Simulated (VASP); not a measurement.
**Si3N4: relaxation of the atoms with r2SCAN**

Crystal: Si3N4.

```xyz
14
Lattice="-3.0868 3.0868 3.0868 3.0868 -3.0868 3.0868 3.0868 3.0868 -3.0868" Properties=species:S:1:pos:R:3 pbc="T T T"
Si    2.3151    3.0868   -1.5434
Si   -1.5434    2.3151    3.0868
Si    0.7717    3.0868    1.5434
Si    1.5434    0.7717    3.0868
Si    3.0868   -1.5434    2.3151
Si    3.0868    1.5434    0.7717
N     1.7082    1.7082    1.7082
N     0.1648   -0.1648    2.9221
N     1.3787    4.4655   -1.3787
N     2.9221    0.1648   -0.1648
N    -1.3787    1.3787    4.4655
N     0.1648    0.1648    0.1648
N     4.4655   -1.3787    1.3787
N    -0.1648    2.9221    0.1648
```

| Quantity | Value |
| --- | --- |
| Program | VASP 6.6.1 |
| Task | relaxation of the atoms |
| Functional | r2SCAN |
| Potentials or basis | VASP PAW PBE potentials, release 64 (Si, N) |
| Cutoff | 520 eV |
| k mesh | 6 × 6 × 6 |
| Occupations | gaussian, width 0.02 eV |
| Spin | no spin polarisation |
| Dipole correction | no |
| Further INCAR settings | ALGO = Normal; EDIFF = 1e-07; IBRION = 2; EDIFFG = -0.01; NSW = 50 |

- Energy gained by relaxing: 0.9 meV/atom
- Ionic steps: 3
- Pressure after relaxing: 43.3 GPa
- Band gap on the k mesh: 4.90 eV (least direct gap 5.11 eV)

The path:
```csv
step,energy change (eV),largest force (eV/Å),pressure (GPa)
1,0.0000,0.1322,44.49
2,-0.0059,0.0984,44.19
3,-0.0131,0.0003,43.28
```

Final structure:
```
Si N
1.0
    -3.08683    3.08683    3.08683
     3.08683   -3.08683    3.08683
     3.08683    3.08683   -3.08683
Si N
6 8
Cartesian
  2.3151 3.0868 -1.5434
  -1.5434 2.3151 3.0868
  0.7717 3.0868 1.5434
  1.5434 0.7717 3.0868
  3.0868 -1.5434 2.3151
  3.0868 1.5434 0.7717
  1.6938 1.6938 1.6938
  0.1504 -0.1504 2.9365
  1.3930 4.4799 -1.3930
  2.9365 0.1504 -0.1504
  -1.3930 1.3930 4.4799
  0.1504 0.1504 0.1504
  4.4799 -1.3930 1.3930
  -0.1504 2.9365 0.1504
```

Levels at points of the mesh, in eV from the valence-band top:
| k point | band 28 | band 29 | band 30 | band 31 | band 32 | band 33 | band 34 | band 35 | band 36 | band 37 |
| --- | --- | --- | --- | --- | --- | --- | --- | --- | --- | --- |
| (0.00, 0.00, 0.00) | -2.22 | -0.13 | -0.13 | -0.13 | 0.00 | 5.11 | 5.11 | 6.29 | 6.29 | 6.29 |
| (0.50, 0.00, 0.00) | -2.28 | -1.48 | -1.48 | -0.02 | -0.02 | 6.21 | 6.21 | 7.73 | 7.73 | 8.13 |
| (0.50, 0.50, 0.50) | -2.38 | -2.38 | -2.38 | -1.41 | -1.41 | 6.75 | 6.75 | 6.75 | 6.75 | 6.75 |

Run time: 9.5 min on 4 MPI ranks on Oxide Virtual Turin-like Processor (shared host), peak memory 0.26 GiB a rank.

Caveat: the PAW data sets were made with another functional, which shifts forces and pressure a little. A k mesh can miss the band edges.
